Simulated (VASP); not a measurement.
# Ir in VASP: notebook

Ir is run at these levels: PBEsol; tasks: single point, relaxation of cell and atoms.

Program: VASP 6.6.1. These are calculated values, not measurements. Logs are shortened: lines on timing, memory, paths and dates and some standing lists are left out, and cuts for length are marked.

### Step 1. The cell of the first run

Symmetry: Fm-3m, No. 225, cubic system. The conventional cell has a = 3.836 Å, b = 3.836 Å, c = 3.836 Å, α = 90.00°, β = 90.00°, γ = 90.00°. Ir (site symmetry m-3m) has 12 Ir at 2.71 Å within 3.6 Å.

### Step 2. Single point, PBEsol

Contents of INCAR:

```
SYSTEM = Ir
PREC = Accurate
ENCUT = 520
EDIFF = 1E-6
ISMEAR = 0
SIGMA = 0.1
LREAL = .FALSE.
LASPH = .TRUE.
NELM = 100
ALGO = Normal
ISIF = 2
LWAVE = .FALSE.
LCHARG = .FALSE.
GGA = PS
NBANDS = 10
```

Contents of KPOINTS:

```
regular mesh
0
G
  8 8 8
  0 0 0
```

Contents of POSCAR:

```
Ir
1.0
    0.0000000000      1.9180891651      1.9180891651
    1.9180891651      0.0000000000      1.9180891651
    1.9180891651      1.9180891651      0.0000000000
Ir
1
Direct
    0.0000000000      0.0000000000      0.0000000000
```

Potentials or basis: VASP PAW PBE potentials, release 64 (Ir).

Command:

```sh
cat potpaw_PBE.64/Ir/POTCAR > POTCAR
mpirun -np 1 vasp_std > vasp.out
```

OUTCAR:

```text
SYSTEM = Ir
   PREC = Accurate
   ENCUT = 520
   EDIFF = 1E-6
   ISMEAR = 0
   LREAL = .FALSE.
   LASPH = .TRUE.
   NELM = 100
   ISIF = 2
   GGA = PS

 ion  position               nearest neighbor table
   1  0.000  0.000  0.000-

  LATTYP: Found a face centered cubic cell.
 ALAT       =     3.8361783302

  Lattice vectors:

 A1 = (   0.0000000000,   1.9180891651,   1.9180891651)
 A2 = (   1.9180891651,   0.0000000000,   1.9180891651)
 A3 = (   1.9180891651,   1.9180891651,   0.0000000000)

Analysis of symmetry for initial positions (statically):
=====================================================================
 Subroutine PRICEL returns:
 Original cell was already a primitive cell.

 Routine SETGRP: Setting up the symmetry group for a
 face centered cubic supercell.

 Subroutine GETGRP returns: Found 48 space group operations
[... 9 lines left out ...]

 Routine SETGRP: Setting up the symmetry group for a
 face centered cubic supercell.

 Subroutine GETGRP returns: Found 48 space group operations
[... 11 lines left out ...]
                                     Primitive cell

  volume of cell :      14.1136

  direct lattice vectors                    reciprocal lattice vectors
     0.000000000  1.918089165  1.918089165    -0.260676098  0.260676098  0.260676098
     1.918089165  0.000000000  1.918089165     0.260676098 -0.260676098  0.260676098
     1.918089165  1.918089165  0.000000000     0.260676098  0.260676098 -0.260676098

  length of vectors
     2.712587711  2.712587711  2.712587711     0.451504247  0.451504247  0.451504247

  position of ions in fractional coordinates (direct lattice)
     0.000000000  0.000000000  0.000000000

  ion indices of the primitive-cell ions
   primitive index   ion index
                 1           1

----------------------------------------------------------------------------------------

 KPOINTS: regular mesh

Automatic generation of k-mesh.
 Grid dimensions read from file:
 generate k-points for:    8    8    8

 Generating k-lattice:

  Cartesian coordinates                     Fractional coordinates (reciprocal lattice)
    -0.032584512  0.032584512  0.032584512     0.125000000  0.000000000  0.000000000
     0.032584512 -0.032584512  0.032584512     0.000000000  0.125000000  0.000000000
     0.032584512  0.032584512 -0.032584512     0.000000000  0.000000000  0.125000000

  Length of vectors
     0.056438031  0.056438031  0.056438031

  Shift w.r.t. Gamma in fractional coordinates (k-lattice)
     0.000000000  0.000000000  0.000000000

 Subroutine IBZKPT returns following result:
 ===========================================

 Found     29 irreducible k-points:

 Following reciprocal coordinates:
            Coordinates               Weight
  0.000000  0.000000  0.000000      1.000000
  0.125000  0.000000  0.000000      8.000000
  0.250000  0.000000  0.000000      8.000000
  0.375000  0.000000  0.000000      8.000000
  0.500000  0.000000  0.000000      4.000000
  0.125000  0.125000  0.000000      6.000000
[... 16 lines left out ...]
  0.500000  0.250000  0.125000     48.000000
 -0.375000  0.250000  0.125000     24.000000
 [... further k-points ...]
   k-points           NKPTS =     29   k-points in BZ     NKDIM =     29   number of bands    NBANDS=     10
   number of dos      NEDOS =    301   number of ions     NIONS =      1
   total plane-waves  NPLWV =   8000
   dimension x,y,z NGX =    20 NGY =   20 NGZ =   20
   dimension x,y,z NGXF=    40 NGYF=   40 NGZF=   40
   ions per type =               1
   NGX,Y,Z   is equivalent  to a cutoff of  12.26, 12.26, 12.26 a.u.
   NGXF,Y,Z  is equivalent  to a cutoff of  24.51, 24.51, 24.51 a.u.
 SYSTEM =  Ir
   PREC   = accura    normal or accurate (medium, high low for compatibility)
   ISTART =      0    job   : 0-new  1-cont  2-samecut
   ICHARG =      2    charge: 1-file 2-atom 10-const
   ISPIN  =      1    spin polarized calculation?
   LNONCOLLINEAR =      F non collinear calculations
   LSORBIT =      F    spin-orbit coupling
   LASPH  =      T    aspherical Exc in radial PAW
   ENCUT  =  520.0 eV  38.22 Ry    6.18 a.u.   5.04  5.04  5.04*2*pi/ulx,y,z
   NELM   =    100;   NELMIN=  2; NELMDL= -5     # of ELM steps
   EDIFF  = 0.1E-05   stopping-criterion for ELM
   LREAL  =      F    real-space projection
   EDIFFG = 0.1E-04   stopping-criterion for IOM
   NSW    =      0    number of steps for IOM
   IBRION =     -1    ionic relax: 0-MD 1-quasi-New 2-CG
   NFREE  =      0    steps in history (QN), initial steepest desc. (CG)
   ISIF   =      2    stress and relaxation
   ISYM   =      2    0-nonsym 1-usesym 2-fastsym
   POTIM  = 0.5000    time-step for ionic-motion
   TEBEG  =    0.0;   TEEND  =   0.0 temperature during run
   PSTRESS=    0.0 pullay stress
   NELECT =       9.0000    total number of electrons
   NUPDOWN=      -1.0000    fix difference up-down
   EMIN   =  10.00;   EMAX   =-10.00  energy-range for DOS
   EFERMI =   0.00;   METHOD = LEGACY
   ISMEAR =     0;   SIGMA  =   0.10  broadening in eV -4-tet -1-fermi 0-gaus
   EFERMI_NEDOS =   21; number of points for ismear=-14 and -15
   IALGO  =     38    algorithm
   IMIX   =      4    mixing-type and parameters
     AMIX     =   0.40;   BMIX     =  1.00
     AMIX_MAG =   1.60;   BMIX_MAG =  1.00
  volume/ion in A,a.u.               =      14.11        95.24
  Fermi-wavevector in a.u.,A,eV,Ry     =   1.409106  2.662823 27.015437  1.985579
  Thomas-Fermi vector in A             =   2.531195
   LORBIT       =      0    0 simple, 1 ext, 2 COOP (PROOUT), +10 PAW based schemes
   GGA     = PS    functional components
   LHFCALC =     F    Hartree Fock is set to
   AEXX    =    0.0000 exact exchange contribution
   IVDW    =     0    specifies the selected vdW correction
   LEPSILON=     F    determine dielectric tensor
   LRPA    =     F    only Hartree local field effects (RPA)
 non-spin polarized calculation
 Gauss-broadening in eV      SIGMA  =   0.10
  energy-cutoff  :      520.00
  volume of cell :       14.11
 maximum number of plane-waves:       392
   NGX =  9   NGY =  9   NGZ =  9

 number of electron       9.0000000 magnetization

 Free energy of the ion-electron system (eV)
  ---------------------------------------------------
  ext. energy  EPLUGINS =         0.00000000
  ---------------------------------------------------
  free energy    TOTEN  =        -9.74635150 eV

  energy without entropy =       -9.73722503  energy(sigma->0) =       -9.74178826

 E-fermi :  10.3414     XC(G=0): -14.1148

 val. band max:       10.2993818478   @ k =  -0.3750   0.1250   0.0000
 cond. band min:      10.3632492821   @ k =  -0.3750   0.2500   0.0000
 fundamental gap:      0.0638674343
 Fermi energy:        10.3414337243

 k-point     1 :       0.0000    0.0000    0.0000
  band No.  band energies     occupation
      1      -0.9292      2.00000
      2       6.3681      2.00000
      3       6.3681      2.00000
      4       6.3681      2.00000
      5       9.1091      2.00000
      6       9.1091      2.00000
      7      24.5861      0.00000
      8      30.1970      0.00000
      9      30.1970      0.00000
     10      30.1970      0.00000

 k-point     2 :       0.1250    0.0000    0.0000
  band No.  band energies     occupation
      1      -0.2550      2.00000
      2       6.0445      2.00000
      3       6.6344      2.00000
      4       6.6344      2.00000
      5       8.9637      2.00000
      6       8.9637      2.00000
      7      25.6947      0.00000
      8      27.5960      0.00000
      9      31.3133      0.00000
     10      31.3133      0.00000

 k-point     3 :       0.2500    0.0000    0.0000
  band No.  band energies     occupation
      1       1.2890      2.00000
      2       5.8466      2.00000
      3       6.8217      2.00000
      4       6.8217      2.00000
      5       9.2819      2.00000
      6       9.2819      2.00000
      7      24.0568      0.00000
      8      27.0562      0.00000
      9      34.0034      0.00000
     10      34.0047      0.00000

 k-point     4 :       0.3750    0.0000    0.0000
  band No.  band energies     occupation
      1       2.0880      2.00000
      2       6.4734      2.00000
      3       6.4734      2.00000
      4       7.5422      2.00000
      5      10.4988      0.02605
      6      10.4988      0.02605
      7      20.1942      0.00000
      8      25.0642      0.00000
      9      31.7399      0.00000
     10      31.7399      0.00000

 k-point     5 :       0.5000    0.0000    0.0000
  band No.  band energies     occupation
      1       2.1156      2.00000
      2       6.2776      2.00000
      3       6.2776      2.00000
      4       9.4652      2.00000
      5      11.2015      0.00000
      6      11.2015      0.00000
      7      17.5391      0.00000
      8      24.1286      0.00000
      9      30.0655      0.00000
     10      30.0655      0.00000

 k-point     6 :       0.1250    0.1250    0.0000
  band No.  band energies     occupation
      1      -0.0248      2.00000
      2       5.7090      2.00000
      3       6.8910      2.00000
      4       6.8910      2.00000
      5       8.3498      2.00000
      6       9.3789      2.00000
      7      26.1391      0.00000
      8      28.5926      0.00000
      9      30.4075      0.00000
     10      30.4075      0.00000
[... 183 lines left out ...]
 k-point    21 :       0.5000    0.5000    0.0000
  band No.  band energies     occupation
      1       2.3279      2.00000
      2       2.8892      2.00000
      3      11.1904      0.00000
      4      11.7719      0.00000
      5      11.7719      0.00000
      6      11.9284      0.00000
      7      20.7886      0.00000
      8      21.9622      0.00000
      9      21.9622      0.00000
     10      31.5221      0.00000

 k-point    22 :       0.3750    0.2500    0.1250
  band No.  band energies     occupation
      1       2.6941      2.00000
      2       4.7052      2.00000
      3       6.2923      2.00000
      4       8.4002      2.00000
      5       8.4801      2.00000
      6      11.0882      0.00000
      7      24.5962      0.00000
      8      27.2969      0.00000
      9      28.8733      0.00000
     10      30.9020      0.00000

 k-point    23 :       0.5000    0.2500    0.1250
  band No.  band energies     occupation
      1       3.5768      2.00000
      2       5.2567      2.00000
      3       5.6483      2.00000
      4       8.0147      2.00000
      5      10.1351      1.99648
      6      13.1562      0.00000
      7      20.5174      0.00000
      8      25.7715      0.00000
      9      27.0968      0.00000
     10      31.7547      0.00000

 k-point    24 :      -0.3750    0.2500    0.1250
  band No.  band energies     occupation
      1       3.6025      2.00000
      2       5.0215      2.00000
      3       6.6351      2.00000
      4       7.6976      2.00000
      5      10.8727      0.00000
      6      15.4501      0.00000
      7      16.9361      0.00000
      8      26.0318      0.00000
      9      26.1805      0.00000
     10      30.0960      0.00000

 [... further k-points ...]
[... 5 lines left out ...]
  --------------------------------------------------------------------------------------
  -------------------------------------------------------------------------------------
  Total        0.0574596      0.0574596      0.0574596     -0.0000000      0.0000000      0.0000000
  in kB        6.5228411      6.5228411      6.5228411     -0.0000000      0.0000000      0.0000000
  external PRESSURE =       6.5228411 kB  Pullay stress =       0.0000000 kB

 VOLUME and BASIS-vectors are now :
 -----------------------------------------------------------------------------
  energy-cutoff  :      520.00
  volume of cell :       14.11
      direct lattice vectors                 reciprocal lattice vectors
     0.000000000  1.918089165  1.918089165    -0.260676098  0.260676098  0.260676098
     1.918089165  0.000000000  1.918089165     0.260676098 -0.260676098  0.260676098
     1.918089165  1.918089165  0.000000000     0.260676098  0.260676098 -0.260676098

 POSITION                                       TOTAL-FORCE (eV/Angst)
 -----------------------------------------------------------------------------------
      0.00000      0.00000      0.00000        -0.000000     -0.000000      0.000000
 -----------------------------------------------------------------------------------
    total drift:                                0.000000      0.000000      0.000000

  FREE ENERGIE OF THE ION-ELECTRON SYSTEM (eV)
  ---------------------------------------------------
  free  energy   TOTEN  =        -9.7463514985 eV

  energy  without entropy=       -9.7372250270  energy(sigma->0) =       -9.74178826
```

Run time: 3.2 s. Hardware: 1 thread of Intel Xeon Platinum 8488C (Sapphire Rapids), shared host; peak memory 0.12 GiB.

What came out:

```
Free energy : -9.7464 eV
Pressure    : 0.7 GPa
```

Caveat: the PAW data sets were made with another functional, which shifts forces and pressure a little; spin-orbit coupling is left out, which moves the levels of the heavy elements.

### Step 3. Relaxation of cell and atoms, PBEsol

This run uses another cell than the first one, of 14.31 Å³/atom, 1.014 times its volume.

Contents of INCAR:

```
PREC = Accurate
ENCUT = 600
EDIFF = 1E-6
ISMEAR = 0
SIGMA = 0.1
LREAL = False
LASPH = True
NELM = 80
ALGO = Normal
ISIF = 3
LWAVE = False
LCHARG = False
GGA = PS
IBRION = 2
NSW = 90
EDIFFG = -0.04
```

Contents of KPOINTS:

```
regular mesh
0
Gamma
  8 8 8
```

Contents of POSCAR:

```
Ir
1.0
    0.0000000000      1.9269646676      1.9269646676
    1.9269646676      0.0000000000      1.9269646676
    1.9269646676      1.9269646676      0.0000000000
Ir
1
Direct
    0.0000000000      0.0000000000      0.0000000000
```

Potentials or basis: VASP PAW PBE potentials, release 64 (Ir).

Command:

```sh
cat potpaw_PBE.64/Ir/POTCAR > POTCAR
mpirun -np 1 vasp_std > vasp.out
```

It took 7.5 s on 1 thread of Intel Xeon Platinum 8488C (Sapphire Rapids), shared host; peak memory 0.15 GiB.

Results (log left out):

- Free energy: -9.7464 eV
- Relaxed volume: 14.14 Å³/atom
- Relaxed cell: a = 2.714 Å, b = 2.714 Å, c = 2.714 Å, α = 60.00°, β = 60.00°, γ = 60.00°
- Space group after relaxing (to 0.05 Å): Fm-3m (No. 225)
- Energy gained by relaxing: 2.4 meV/atom
- Ionic steps: 3
- Pressure after relaxing: -0.1 GPa

The path:
```csv
step,energy change (eV),largest force (eV/Å),pressure (GPa),volume (Å³)
1,0.0000,0.0000,-4.48,14.31
2,0.0361,0.0000,20.17,13.50
3,-0.0024,0.0000,-0.09,14.14
```

Final structure:
```xyz
1
Lattice="0.0000 1.9194 1.9194 1.9194 0.0000 1.9194 1.9194 1.9194 0.0000" Properties=species:S:1:pos:R:3 pbc="T T T"
Ir    0.0000    0.0000    0.0000
```

Levels at points of the mesh, in eV from the Fermi level:
```tsv
k point	band 1	band 2	band 3	band 4	band 5	band 6	band 7	band 8
(0.00, 0.00, 0.00)	-11.25	-3.96	-3.96	-3.96	-1.23	-1.23	14.25	19.85
(0.50, 0.00, 0.00)	-8.20	-4.05	-4.05	-0.87	0.86	0.86	7.18	13.79
(0.50, 0.50, 0.00)	-7.99	-7.43	0.85	1.42	1.42	1.59	10.42	11.61
```

Caveat: the PAW data sets were made with another functional, which shifts forces and pressure a little; spin-orbit coupling is left out, which moves the levels of the heavy elements.

(Continued in part 2 of 2.)
